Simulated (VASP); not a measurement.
# Si4H26C5O5 in VASP: a series of runs, part 2 of 2

VASP 6.6.1. Earlier steps stand in the parts before.

### Step 3. Single point, PBE+D3(BJ)

The input, INCAR:

```
SYSTEM = Si4H26C5O5
PREC = Accurate
ENCUT = 1000
EDIFF = 1E-6
ISMEAR = -1
SIGMA = 0.02
LREAL = Auto
LASPH = .TRUE.
NELM = 120
ALGO = Normal
ISIF = 2
LWAVE = .FALSE.
LCHARG = .FALSE.
GGA = PE
IVDW = 12
NBANDS = 72
GGA_COMPAT = .FALSE.
```

The input, KPOINTS:

```
Automatic mesh
0
G
  1 1 1
  0 0 0
```

The input, POSCAR:

```
Si4H26C5O5
1.0
    8.7633810000      0.0000000000      0.0000000000
    0.0000000000      8.7633810000      0.0000000000
    0.0000000000      0.0000000000      8.7633810000
Si H O C
4 26 5 5
Direct
    0.4477344883      0.5124881006      0.3357727411
    0.6817614364      0.2935829426      0.7008331413
    0.9282083130      0.6541542720      0.0399650683
    0.8837235867      0.2004601076      0.2255907198
    0.5724670157      0.4493157597      0.2372484038
    0.3738889460      0.3832494892      0.4196460242
    0.5145215193      0.6199776991      0.4503360496
    0.3311526971      0.5929281016      0.2405048748
    0.7642577767      0.4412887712      0.6751051631
    0.5345453578      0.3292225285      0.7800926298
    0.6515692446      0.2198809589      0.5509028845
    0.7776282603      0.1935316461      0.8005913669
    0.9677661776      0.5289918336     -0.0683250980
    0.7601619586      0.6508897540      0.0707700441
    1.0121197359      0.6319940866      0.1866203749
    0.9692438028      0.8049654068     -0.0281284849
    0.8317674724      0.3016352084      0.0983321526
    0.9427886533      0.2963312614      0.3534586678
    0.7518722979      0.1078669199      0.2818087321
    1.0064986038      0.0962779172      0.1695851298
    0.0675209501      0.7120920806      0.4940770998
    0.0468158093      0.4953275230      0.4835300804
    0.6126699613      0.7284177839      0.7468000027
    0.6553812061      0.8760392938      0.8982351555
    0.2295601831      0.1531122194      0.4443253745
    0.2690054673     -0.0466411678      0.3727992197
    0.4547144420      0.1245200853      0.2255773411
    0.5329762680      0.0971100997      0.0252088384
    0.2215686719      0.3952643586      0.8467653482
    0.2613625880      0.1840832309      0.8196954228
    0.1522084442      0.5855760358      0.6697688234
    0.5419134943      0.9474216503      0.7075461162
    0.0967481582     -0.0202342603      0.5267426372
    0.4480191107     -0.0898537208      0.1328390303
    0.2688877445      0.2677730327      1.0360542827
    0.0880566592      0.5979496145      0.5475090475
    0.6033976718      0.8503299722      0.7848670144
    0.1985340512      0.0290885157      0.4466638726
    0.4782289629      0.0451680842      0.1282137705
    0.2494392117      0.2829341032      0.8993137368
```

Potentials or basis: VASP PAW PBE potentials, release 64 (Si, H_h, O_h, C_h).

Launch:

```sh
$ cat potpaw_PBE.64/Si/POTCAR potpaw_PBE.64/H_h/POTCAR potpaw_PBE.64/O_h/POTCAR potpaw_PBE.64/C_h/POTCAR > POTCAR
$ mpirun -np 1 vasp_gam > vasp.out
```

It took 4.6 min on 1 thread of Intel Xeon Platinum 8175M at 2.50GHz (Skylake/Cascade Lake), shared host; peak memory 1.2 GiB.

Results (log left out):

| Item | Value |
| --- | --- |
| Free energy | -189.0600 eV |
| Pressure | -0.6 GPa |
| Largest force | 0.239 eV/Å |
| Band gap on the k mesh | 3.21 eV |
| Dispersion energy per atom | -0.037 eV |

Forces on the atoms (eV/Å):
```
Si   0.007 -0.012 -0.062
Si  -0.014  0.015  0.079
Si  -0.039  0.008 -0.024
Si  -0.007 -0.031 -0.022
H   -0.095  0.046  0.059
H    0.029  0.044 -0.036
H   -0.011 -0.043 -0.052
H    0.085 -0.058  0.083
H   -0.036 -0.032  0.011
H    0.093 -0.032 -0.052
H   -0.005  0.027  0.027
H   -0.053  0.061 -0.080
H   -0.010  0.045  0.039
H    0.069  0.002 -0.011
H   -0.014  0.010 -0.017
H   -0.008 -0.048  0.019
H    0.023 -0.060  0.076
H   -0.007 -0.025 -0.032
H    0.060  0.031 -0.031
H   -0.059  0.054  0.029
H    0.028 -0.130  0.089
H    0.018  0.079  0.014
H   -0.079  0.156 -0.005
H   -0.045  0.013 -0.089
H   -0.115 -0.092  0.029
H   -0.037 -0.009 -0.031
H    0.061 -0.136 -0.186
H   -0.035  0.045  0.153
H   -0.050 -0.087  0.043
H   -0.044  0.027  0.031
O   -0.068  0.025 -0.164
O    0.090 -0.145  0.135
O    0.059  0.147 -0.126
O   -0.038  0.040  0.076
O   -0.059  0.029 -0.105
C    0.029  0.032  0.044
C   -0.008 -0.002 -0.057
C    0.110 -0.058  0.144
C    0.018  0.059 -0.044
C    0.158  0.005  0.047
```

Stress tensor (GPa, compression positive):
```
-0.51  0.08 -0.04
 0.08 -0.60 -0.02
-0.04 -0.02 -0.65
```

Levels at points of the mesh, in eV from the valence-band top:
| k point | band 43 | band 44 | band 45 | band 46 | band 47 | band 48 | band 49 | band 50 |
| --- | --- | --- | --- | --- | --- | --- | --- | --- |
| (0.00, 0.00, 0.00) | -0.38 | -0.32 | -0.13 | 0.00 | 3.21 | 3.28 | 3.36 | 3.36 |

Caveat: the k points lie up to 0.72 Å⁻¹ apart.

### Step 4. Single point, PBE+D3(BJ)

The input, INCAR:

```
SYSTEM = Si4H26C5O5
PREC     = Accurate       ! precision mode
ENCUT    = 1000           ! plane-wave cutoff, eV
EDIFF    = 1E-6           ! SCF threshold, eV
ISMEAR   = -1             ! smearing method
SIGMA    = 0.02           ! smearing width, eV
LREAL    = Auto         
LASPH    = .TRUE.         ! aspherical terms in the spheres
NELM     = 120            ! most SCF steps
ALGO     = Normal         ! electronic algorithm
ISIF     = 2              ! what is computed and relaxed
LWAVE    = .FALSE.        ! write WAVECAR
LCHARG   = .FALSE.        ! write CHGCAR
GGA      = PE             ! functional
IVDW     = 12             ! dispersion correction
NBANDS   = 72             ! bands
GGA_COMPAT= .FALSE.
```

KPOINTS is that of step 3.

The input, POSCAR:

```
Si4H26C5O5
1.0
    8.7633810000      0.0000000000      0.0000000000
    0.0000000000      8.7633810000      0.0000000000
    0.0000000000      0.0000000000      8.7633810000
Si H O C
4 26 5 5
Direct
    0.5150409414      0.5785324180      0.3440338837
    0.6572235077      0.3090017426      0.6979383870
    0.9653009495      0.6431992401      0.0304334594
    0.8838255463      0.2004477496      0.2384810155
    0.6827045406      0.6144888600      0.3728241417
    0.5002977732      0.4500774302      0.4499404967
    0.3983850525      0.6962381300      0.3781417241
    0.5116518385      0.5748694482      0.1768039071
    0.7953208927      0.3479593093      0.6111568127
    0.5630703492      0.4328124043      0.7800870463
    0.5548885755      0.2362330247      0.5861778690
    0.7133205780      0.2044872864      0.8102009943
    0.9296297856      0.5080002798     -0.0677934692
    0.8630002507      0.6441121298      0.1504099845
    1.1284115115      0.6234922343      0.0645641220
    0.9124674598      0.7856328511     -0.0569529044
    0.8715015358      0.3303405387      0.1170096336
    1.0378985006      0.1948220670      0.3019839032
    0.7680597249      0.2109231585      0.3633757336
    0.8478234599      0.0548190248      0.1517907301
    0.0154848910      0.6741576111      0.7184441713
   -0.0080904847      0.5951584212      0.5188066113
    0.4815264793      0.7094065635      0.6990680880
    0.4821426799      0.7665192236      0.9006683608
    0.3187468398      0.0563367038      0.5385820838
    0.2468910116     -0.1521787082      0.5313131998
    0.3894957894      0.0898055214      0.2670088177
    0.5554248982      0.1462335142      0.1336584590
    0.2938477740      0.4774869425      0.8593715143
    0.2323304213      0.2933114514      0.7706044049
    0.2041905972      0.5820242210      0.6175584515
    0.4606213059      0.9378686149      0.7352185190
    0.0934799023      0.0186001271      0.5598067686
    0.5206323906     -0.0751536422      0.1775798633
    0.2807592184      0.2824480643      0.9957115867
    0.0693910261      0.6167824952      0.6188935526
    0.4696931470      0.8080214703      0.7801897464
    0.2253582265     -0.0303649927      0.5367220711
    0.4876428401      0.0542028242      0.1978802474
    0.2671571623      0.3480163649      0.8772185073
```

Launch:

```sh
$ cat potpaw_PBE.64/Si/POTCAR potpaw_PBE.64/H_h/POTCAR potpaw_PBE.64/O_h/POTCAR potpaw_PBE.64/C_h/POTCAR > POTCAR
$ mpirun -np 1 vasp_gam > vasp.out
```

It took 5.6 min on 1 thread of Intel Xeon Platinum 8375C at 2.90GHz (Ice Lake), shared host; peak memory 1.2 GiB.

It converged, with:

- Free energy: -187.6747 eV
- Pressure: 0.3 GPa
- Largest force: 3.464 eV/Å
- Band gap on the k mesh: 2.97 eV
- Dispersion energy per atom: -0.038 eV

Forces in eV/Å, atoms in the order of the input:
```
Si   0.986  0.904  0.118
Si  -0.724  0.572 -0.096
Si   0.203  0.263 -2.384
Si  -0.614  0.000 -1.171
H   -0.465  0.419  0.100
H   -0.489 -0.686 -0.223
H    0.155  0.153  0.351
H   -0.193 -0.768 -0.462
H    0.224  0.695 -0.138
H    0.653 -0.241 -0.457
H   -0.244 -0.247 -0.052
H    0.155 -0.808  0.887
H   -0.065  0.074 -0.076
H   -1.178 -0.183  2.103
H    0.327  0.356  0.241
H    0.683 -0.414  0.136
H   -0.012 -0.640  0.905
H    0.411  0.062  0.164
H    0.069  0.206 -0.120
H    0.189  0.284  0.247
H    0.034  0.007 -0.054
H    0.245 -0.023  0.238
H   -0.262  0.234 -0.107
H   -0.279  0.744  0.129
H    0.124 -0.603 -0.396
H    0.443 -0.529 -0.330
H   -0.305  0.286  0.384
H   -0.590 -0.195  0.652
H   -0.247 -1.118  0.448
H   -0.293 -0.516 -0.504
O   -0.593  0.130 -0.046
O   -0.125  0.249  0.519
O    1.726 -1.070 -0.481
O    0.435 -2.424 -0.057
O    0.062 -0.568  1.154
C    0.159 -0.083 -0.289
C    0.842 -1.287 -0.299
C   -2.357  2.318  1.035
C    0.414  2.359 -1.101
C    0.494  2.088 -0.968
```

Stress tensor (GPa, compression positive):
```
-0.47  0.34 -0.13
 0.34  0.29  0.09
-0.13  0.09  0.99
```

Levels at points of the mesh, in eV from the valence-band top:
| k point | band 43 | band 44 | band 45 | band 46 | band 47 | band 48 | band 49 | band 50 |
| --- | --- | --- | --- | --- | --- | --- | --- | --- |
| (0.00, 0.00, 0.00) | -0.33 | -0.14 | -0.08 | 0.00 | 2.97 | 3.13 | 3.47 | 3.50 |

Caveat: the k points lie up to 0.72 Å⁻¹ apart; the atoms stand as in a frame of molecular dynamics.

### Step 5. Summary

| cell | gap on the mesh (eV) | pressure (GPa) | largest force (eV/Å) |
| --- | --- | --- | --- |
| as given, atomic positions A | 2.85 | -0.2 | 4.84 |
| as given, atomic positions B | 3.21 | -0.6 | 0.24 |
| as given, atomic positions C | 2.97 | 0.3 | 3.46 |

Alike in all rows: task single point; level PBE+D3(BJ); potentials or basis VASP PAW PBE potentials, release 64 (Si, H_h, O_h, C_h); no spin polarisation; k mesh 1 × 1 × 1; cutoff (eV) 1000; smearing fermi-dirac 0.02 eV.

Caveats: all runs use coarse meshes; the atoms stand as in a frame of molecular dynamics (at least some runs).

Total energies depend on the potentials used, so only differences within one code and one set of settings carry meaning.
